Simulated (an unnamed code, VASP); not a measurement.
**One calculation of Al3C, two programs**

File INCAR:

```
SYSTEM = Al3C
PREC     = Accurate       ! precision mode
ENCUT    = 600            ! plane-wave cutoff, eV
EDIFF    = 1E-7           ! SCF threshold, eV
ISMEAR   = 0              ! smearing method
SIGMA    = 0.1            ! smearing width, eV
LREAL    = .FALSE.        ! projectors in reciprocal space
LASPH    = .TRUE.         ! aspherical terms in the spheres
NELM     = 120            ! most SCF steps
ALGO     = Normal         ! electronic algorithm
ISIF     = 3              ! what is computed and relaxed
LWAVE    = .FALSE.        ! write WAVECAR
LCHARG   = .FALSE.        ! write CHGCAR
GGA      = PE             ! functional
IBRION   = 2              ! ionic algorithm
NSW      = 90             ! ionic steps
EDIFFG   = -0.04          ! ionic threshold
GGA_COMPAT= .FALSE.      
NELMIN   = 4
```

The input KPOINTS:

```
regular mesh
0
G
  6 6 4
  0 0 0
```

POSCAR

```
Al3C
1.0
    5.4538430233      0.0000000000      0.0000000000
   -2.7269215116      4.7231666064      0.0000000000
    0.0000000000      0.0000000000      5.0398554601
Al C
6 2
Direct
    0.3333000000      0.0000000000      0.0000000000
    0.3333000000      0.3333000000      0.5000000000
    0.0000000000      0.3333000000      0.0000000000
    0.6667000000      0.0000000000      0.5000000000
    0.6667000000      0.6667000000      0.0000000000
    0.0000000000      0.6667000000      0.5000000000
    0.3333333333      0.6666666667      0.2500000000
    0.6666666667      0.3333333333      0.7500000000
```

Input for the unnamed code:

```yaml
crystal:
  lattice:
    - [5.4538430233, 0.0, 0.0]
    - [-2.7269215116, 4.7231666064, 0.0]
    - [0.0, 0.0, 5.0398554601]
  atoms:
    - { symbol: Al, position: [0.3333, 0.0, 0.0] }
    - { symbol: Al, position: [0.3333, 0.3333, 0.5] }
    - { symbol: Al, position: [0.0, 0.3333, 0.0] }
    - { symbol: Al, position: [0.6667, 0.0, 0.5] }
    - { symbol: Al, position: [0.6667, 0.6667, 0.0] }
    - { symbol: Al, position: [0.0, 0.6667, 0.5] }
    - { symbol: C, position: [0.3333333333, 0.6666666667, 0.25] }
    - { symbol: C, position: [0.6666666667, 0.3333333333, 0.75] }
basis:
  ecutwfc: 420
kpoints:
  mp_grid: { grid: [6, 6, 4] }
hamiltonian:
  xc: pbe
scf:
  occupations: { method: gaussian, width: 0.1 }
  lower_state_search: "off"
output:
  forces: true
  stress: true
  eigenvalues: true
relax:
  adjacent_minimum: "off"
  f_tol: 0.04
  max_steps: 70
  cell: { stress_tol: 0.4 }
```

Alike in both runs: task relaxation of cell and atoms; functional PBE; k mesh 6 × 6 × 4; occupations gaussian, width 0.1 eV; no spin polarisation.

```csv
,VASP,unnamed code
version,VASP 6.6.1,unnamed code
potentials or method,"VASP PAW PBE potentials, release 64 (Al, C), cutoff 600 eV","scalar-relativistic, plane waves, PAW"
valence electrons in the cell,26,26
```

```tsv
	VASP	unnamed code	unnamed code less VASP
gap on the k mesh at the Fermi level, each at its own relaxed structure (eV)	none	none	-
relaxed volume (Å³/atom)	13.48	13.52	+0.038
relaxed cell length with the largest relative difference (Å)	5.153	5.161	+0.0088
```

A gap of «none» marks a metal or a gap that the smearing closes.

Noted on VASP's run: the volume moved by over 15 %.

Cost of the runs:

- unnamed code: 33 s of wall time on 1 thread of an Arm Neoverse V1, started by `dft run input.yaml --threads 1 --pin off --max-ram 2560MiB --backend cpu --events-out ev --progress --plain --runs-dir out`.

Each time is that of a single run on a shared host, so it is rough. The unnamed code's time covers its whole relaxation, of 6 steps. The unnamed code was a development build. These times show the scale of the cost.
